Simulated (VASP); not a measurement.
# Ga (C2/c) in VASP: relaxation of shape and atoms at fixed volume with PBE

Aim: the relaxation of shape and atoms at fixed volume of Ga with PBE.

Program: VASP 6.6.1. These are calculated values, not measurements. Logs are shortened: lines on timing, memory, paths and dates and some standing lists are left out, and cuts for length are marked.

## 1. The cell of the first run

It takes space group C2/c (No. 15, monoclinic). The conventional cell has a = 3.378 Å, b = 4.255 Å, c = 5.116 Å, α = 90.00°, β = 107.73°, γ = 90.00°. Within 3.8 Å of Ga (site symmetry 2) lie 14 Ga at 2.72 to 3.73 Å.

## 2. Relaxation of shape and atoms at fixed volume, PBE (17.51 Å³/atom)

INCAR

```
SYSTEM = Ga
PREC = Accurate ; ENCUT = 600
EDIFF = 1E-6 ; ISMEAR = 0
SIGMA = 0.1 ; LREAL = .FALSE.
LASPH = .TRUE. ; NELM = 80
ALGO = Fast ; ISIF = 4
LWAVE = .FALSE. ; LCHARG = .FALSE.
GGA = PE ; IBRION = 2
NSW = 50 ; EDIFFG = -0.01
KPAR = 4
```

KPOINTS

```
Automatic mesh
0
G
  20 20 12
  0 0 0
```

POSCAR

```
Ga
1.0
    1.6886963972     -2.1273841053     -0.0232382117
    1.6886963972      2.1273841053     -0.0232382117
   -1.4907512041      0.0000000000      4.8939961940
Ga
2
Direct
    0.8711194807      0.1288805193      0.7500000000
    0.1288805193      0.8711194807      0.2500000000
```

Potentials or basis: VASP PAW PBE potentials, release 64 (Ga_d).

Command:

```
$ cat potpaw_PBE.64/Ga_d/POTCAR > POTCAR
$ mpirun -np 4 vasp_std > vasp.out
```

OUTCAR:

```text
SYSTEM = Ga
   PREC = Accurate
   ENCUT = 600
   EDIFF = 1E-6
   ISMEAR = 0
   LREAL = .FALSE.
   LASPH = .TRUE.
   NELM = 80
   ISIF = 4
   GGA = PE
   IBRION = 2
   NSW = 50
   EDIFFG = -0.01

 ion  position               nearest neighbor table
   1  0.871  0.129  0.750-   2 2.78   2 2.78   2 2.80   2 2.80
   2  0.129  0.871  0.250-   1 2.78   1 2.78   1 2.80   1 2.80

  LATTYP: Found a base centered monoclinic cell.
 ALAT       =     3.3777125611
 B/A-ratio  =     1.2596596465
 C/A-ratio  =     1.5146368768
 COS(beta)  =    -0.3045245737

  Lattice vectors:

 A1 = (   1.6886963972,  -2.1273841053,  -0.0232382117)
 A2 = (   1.6886963972,   2.1273841053,  -0.0232382117)
 A3 = (  -1.4907512041,   0.0000000000,   4.8939961940)

Analysis of symmetry for initial positions (statically):
=====================================================================
 Subroutine PRICEL returns:
 Original cell was already a primitive cell.

 Routine SETGRP: Setting up the symmetry group for a
 base centered monoclinic supercell.

 Subroutine GETGRP returns: Found  4 space group operations
 (whereof  2 operations were pure point group operations)
 out of a pool of  4 trial point group operations.

The static configuration has the point symmetry S_2 .
 The point group associated with its full space group is C_2h.

Analysis of symmetry for dynamics (positions and initial velocities):
=====================================================================
 Subroutine PRICEL returns:
 Original cell was already a primitive cell.

 Routine SETGRP: Setting up the symmetry group for a
 base centered monoclinic supercell.

 Subroutine GETGRP returns: Found  4 space group operations
 (whereof  2 operations were pure point group operations)
 out of a pool of  4 trial point group operations.

The dynamic configuration has the point symmetry S_2 .
 The point group associated with its full space group is C_2h.
[... 153 lines left out ...]

  FORCE on cell =-STRESS in cart. coord.  units (eV):
  Direction    XX          YY          ZZ          XY          YZ          ZX
  --------------------------------------------------------------------------------------
  -------------------------------------------------------------------------------------
  Total        1.2693304      1.2580588      1.2997889      0.0000000      0.0000000     -0.0036322
  in kB       58.0789073     57.5631671     59.4725518      0.0000000      0.0000000     -0.1661949
  external PRESSURE =      58.3715421 kB  Pullay stress =       0.0000000 kB

 VOLUME and BASIS-vectors are now :
 -----------------------------------------------------------------------------
  energy-cutoff  :      600.00
  volume of cell :       35.02
      direct lattice vectors                 reciprocal lattice vectors
     1.688696397 -2.127384105 -0.023238212     0.297332715 -0.235030430  0.090569973
     1.688696397  2.127384105 -0.023238212     0.297332715  0.235030430  0.090569973
    -1.490751204  0.000000000  4.893996194     0.002823656  0.000000000  0.205192102

 POSITION                                       TOTAL-FORCE (eV/Angst)
 -----------------------------------------------------------------------------------
      0.57063     -1.57903      3.64726         0.000000     -0.001654     -0.000000
      1.31601      1.57903      1.20026        -0.000000      0.001654      0.000000
 -----------------------------------------------------------------------------------
    total drift:                                0.000000     -0.000000      0.000000

  FREE ENERGIE OF THE ION-ELECTRON SYSTEM (eV)
  ---------------------------------------------------
  free  energy   TOTEN  =        -5.7224169497 eV

  energy  without entropy=       -5.7192247287  energy(sigma->0) =       -5.72082084

--------------------------------------- Ionic step        2  -------------------------------------------

 number of electron      25.9999993 magnetization

 Free energy of the ion-electron system (eV)
  ---------------------------------------------------
  ext. energy  EPLUGINS =         0.00000000
  ---------------------------------------------------
  free energy    TOTEN  =        -5.72243414 eV

  energy without entropy =       -5.71923158  energy(sigma->0) =       -5.72083286

 E-fermi :   6.2646     XC(G=0): -11.3569

 val. band max:        6.2633199858   @ k =   0.3000   0.1000   0.0000
 cond. band min:       6.2770620916   @ k =  -0.0500   0.5000   0.2500
 fundamental gap:      0.0137421058
 Fermi energy:         6.2646243958

 k-point     1 :       0.0000    0.0000    0.0000
  band No.  band energies     occupation
      1      -9.0024      2.00000
      2      -8.9984      2.00000
      3      -8.9119      2.00000
      4      -8.9029      2.00000
      5      -8.6626      2.00000
      6      -8.6550      2.00000
[... 457 lines left out ...]
      4      -8.8338      2.00000
      5      -8.6911      2.00000
      6      -8.6710      2.00000
[... 9 lines left out ...]
     16      15.7793      0.00000
     17      16.6769      0.00000

 [... further k-points ...]

------------------------ aborting loop because EDIFF is reached ----------------------------------------

  FORCE on cell =-STRESS in cart. coord.  units (eV):
  Direction    XX          YY          ZZ          XY          YZ          ZX
  --------------------------------------------------------------------------------------
  -------------------------------------------------------------------------------------
  Total        1.2696139      1.2643564      1.2900664      0.0000000      0.0000000     -0.0019826
  in kB       58.0918784     57.8513152     59.0276917      0.0000000      0.0000000     -0.0907145
  external PRESSURE =      58.3236284 kB  Pullay stress =       0.0000000 kB

 VOLUME and BASIS-vectors are now :
 -----------------------------------------------------------------------------
  energy-cutoff  :      600.00
  volume of cell :       35.02
      direct lattice vectors                 reciprocal lattice vectors
     1.688438074 -2.126477702 -0.023399656     0.297386498 -0.235130610  0.090543466
     1.688438074  2.126477702 -0.023399656     0.297386498  0.235130610  0.090543466
    -1.490950158  0.000000000  4.896967874     0.002842061  0.000000000  0.205073302

 POSITION                                       TOTAL-FORCE (eV/Angst)
 -----------------------------------------------------------------------------------
      0.57023     -1.57843      3.64933         0.000000      0.000628     -0.000000
      1.31570      1.57843      1.20084        -0.000000     -0.000628      0.000000
 -----------------------------------------------------------------------------------
    total drift:                                0.000000      0.000000      0.000000

  FREE ENERGIE OF THE ION-ELECTRON SYSTEM (eV)
  ---------------------------------------------------
  free  energy   TOTEN  =        -5.7224341415 eV

  energy  without entropy=       -5.7192315807  energy(sigma->0) =       -5.72083286

 reached required accuracy - stopping structural energy minimisation
```

OSZICAR:

```text
N       E                     dE             d eps       ncg     rms          rms(c)
DAV:   1     0.114591568973E+03    0.11459E+03   -0.15096E+04 44672   0.321E+03
DAV:   2     0.128063156295E+01   -0.11331E+03   -0.11191E+03 45844   0.384E+02
DAV:   3    -0.568945085411E+01   -0.69701E+01   -0.69216E+01 49258   0.916E+01
DAV:   4    -0.577979837906E+01   -0.90348E-01   -0.90181E-01 54163   0.109E+01
DAV:   5    -0.578131080912E+01   -0.15124E-02   -0.15121E-02 53292   0.132E+00    0.149E+00
RMM:   6    -0.573276835969E+01    0.48542E-01   -0.99477E-02 44682   0.442E+00    0.774E-01
RMM:   7    -0.572348225829E+01    0.92861E-02   -0.33932E-02 47081   0.204E+00    0.201E-01
RMM:   8    -0.572236263309E+01    0.11196E-02   -0.27728E-03 48820   0.774E-01    0.265E-02
RMM:   9    -0.572240664585E+01   -0.44013E-04   -0.43387E-04 58404   0.279E-01    0.131E-02
RMM:  10    -0.572241598143E+01   -0.93356E-05   -0.80811E-05 53000   0.995E-02    0.307E-03
RMM:  11    -0.572241702026E+01   -0.10388E-05   -0.14618E-05 44236   0.477E-02    0.165E-03
RMM:  12    -0.572241694974E+01    0.70516E-07   -0.43231E-06 33501   0.253E-02
   1 F= -.57224169E+01 E0= -.57208208E+01  d E =-.572242E+01
       N       E                     dE             d eps       ncg     rms          rms(c)
DAV:   1    -0.572256381693E+01   -0.14680E-03   -0.23859E-03 50072   0.453E-01    0.669E-02
RMM:   2    -0.572247792221E+01    0.85895E-04   -0.85538E-05 47703   0.126E-01    0.398E-02
RMM:   3    -0.572243382579E+01    0.44096E-04   -0.53780E-05 49917   0.632E-02    0.328E-03
RMM:   4    -0.572243414145E+01   -0.31567E-06   -0.60602E-06 39671   0.287E-02
   2 F= -.57224341E+01 E0= -.57208329E+01  d E =-.171917E-04
```

CONTCAR:

```text
Ga
   1.00000000000000
     1.6884380738330205   -2.1264777018276830   -0.0233996560244952
     1.6884380738330205    2.1264777018276830   -0.0233996560244952
    -1.4909501578067728    0.0000000000000000    4.8969678744157505
  Ga
     2
Direct
     0.8711382289132976    0.1288617710867024    0.7500000000000000
     0.1288617710867024    0.8711382289132976    0.2500000000000000

  0.00000000E+00  0.00000000E+00  0.00000000E+00
  0.00000000E+00  0.00000000E+00  0.00000000E+00
```

It took 7.7 min on 4 MPI ranks of Oxide Virtual Turin-like, shared host; peak memory 0.78 GiB.

What came out:

```
Free energy               : -5.7224 eV
Energy gained by relaxing : 0.0 meV/atom
Ionic steps               : 2
Pressure after relaxing   : 5.8 GPa
Band gap on the k mesh    : zero (bands 13 and 14 overlap by 6.59 eV)
```

Final structure:
```
CELL_PARAMETERS angstrom
1.68844 -2.12648 -0.02340
1.68844 2.12648 -0.02340
-1.49095 0.00000 4.89697
ATOMIC_POSITIONS crystal
Ga 0.87114 0.12886 0.75000
Ga 0.12886 0.87114 0.25000
```
